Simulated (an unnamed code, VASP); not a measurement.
# One calculation of KCl, two programs

Contents of POSCAR:

```
KCl
1.0
    4.3400788661      0.0000000000      0.0000000000
   -2.1700394331      3.7586185525      0.0000000000
    0.0000000000      0.0000000000      7.6359739997
K Cl
2 2
Direct
    0.0000000000      0.0000000000      0.0000000000
    0.0000000000      0.0000000000      0.5000000000
    0.3333333333      0.6666666667      0.2500000000
    0.6666666667      0.3333333333      0.7500000000
```

File INCAR.step1:

```
ALGO     = Normal         # electronic algorithm
EDIFF    = 1E-4           # SCF threshold, eV
ENCUT    = 520            # plane-wave cutoff, eV
GGA      = PE             # functional
ISMEAR   = 0              # smearing method
LASPH    = T              # aspherical terms in the spheres
LCHARG   = F              # write CHGCAR
LREAL    = F              # projectors in reciprocal space
LWAVE    = T              # write WAVECAR
NBANDS   = 24             # bands
NELM     = 100            # most SCF steps
PREC     = Accurate       # precision mode
SIGMA    = 0.01           # smearing width, eV
```

File INCAR.step2:

```
ALGO     = Normal         # electronic algorithm
EDIFF    = 1E-6           # SCF threshold, eV
ENCUT    = 520            # plane-wave cutoff, eV
ISIF     = 2              # what is computed and relaxed
ISMEAR   = 0              # smearing method
ISTART   = 1            
LASPH    = T              # aspherical terms in the spheres
LCHARG   = T              # write CHGCAR
LELF     = T              # ELF
LMIXTAU  = T            
LREAL    = F              # projectors in reciprocal space
LVHAR    = T            
LWAVE    = F              # write WAVECAR
METAGGA  = R2SCAN         # meta-GGA
NBANDS   = 24             # bands
NELM     = 100            # most SCF steps
PREC     = Accurate       # precision mode
SIGMA    = 0.01           # smearing width, eV
```

Contents of KPOINTS:

```
k-points
0
Gamma
  6 6 2
```

Input for the unnamed code:

```yaml
crystal:
  lattice:
    - [4.3400788661, 0.0, 0.0]
    - [-2.1700394331, 3.7586185525, 0.0]
    - [0.0, 0.0, 7.6359739997]
  atoms:
    - { symbol: K, position: [0.0, 0.0, 0.0] }
    - { symbol: K, position: [0.0, 0.0, 0.5] }
    - { symbol: Cl, position: [0.3333333333, 0.6666666667, 0.25] }
    - { symbol: Cl, position: [0.6666666667, 0.3333333333, 0.75] }
kpoints:
  mp_grid: { grid: [6, 6, 2] }
hamiltonian:
  xc: r2scan
scf:
  occupations: { method: fixed }
output:
  optics:
    e_range: [0, 10]
    de: 0.2
    sigma: 0.4
    scissors: 0.3
    scheme: fermi_dirac
    bands: { spectra_wanted_up_to: 10 }
```

Alike in both runs: task single point; functional r2SCAN; k mesh 6 × 6 × 2; no spin polarisation.

|  | VASP | unnamed code |
| --- | --- | --- |
| version | VASP 6.6.1 | unnamed code |
| potentials or method | VASP PAW PBE potentials, release 64 (K_sv, Cl) | plane waves, PAW |
| plane-wave cutoff (eV) | 520 | 500 |
| occupations | gaussian, width 0.01 eV | fixed |
| valence electrons in the cell | 32 | 32 |

```tsv
	VASP	unnamed code	unnamed code less VASP
gap on the k mesh at the Fermi level (eV)	5.77	5.76	-0.004
```

VASP's potentials were made for PBE, not for r2SCAN.

How long it took:

|  | unnamed code | VASP |
| --- | --- | --- |
| wall time | 36 s | not given |
| run on | 4 threads | 1 core |
| processor | Arm Neoverse N1 | AMD EPYC 7R13 (Zen 3) |
| launch command | `dft run input.yaml --threads 4 --pin off --max-ram 3686MiB --backend cpu --events-out ev --progress --plain --runs-dir out` | `mpirun -np 1 vasp_std > vasp.out` |

Each time is that of a single run on a shared host, so it is rough. A run may also have computed things that aren't shown. The unnamed code was a development build.
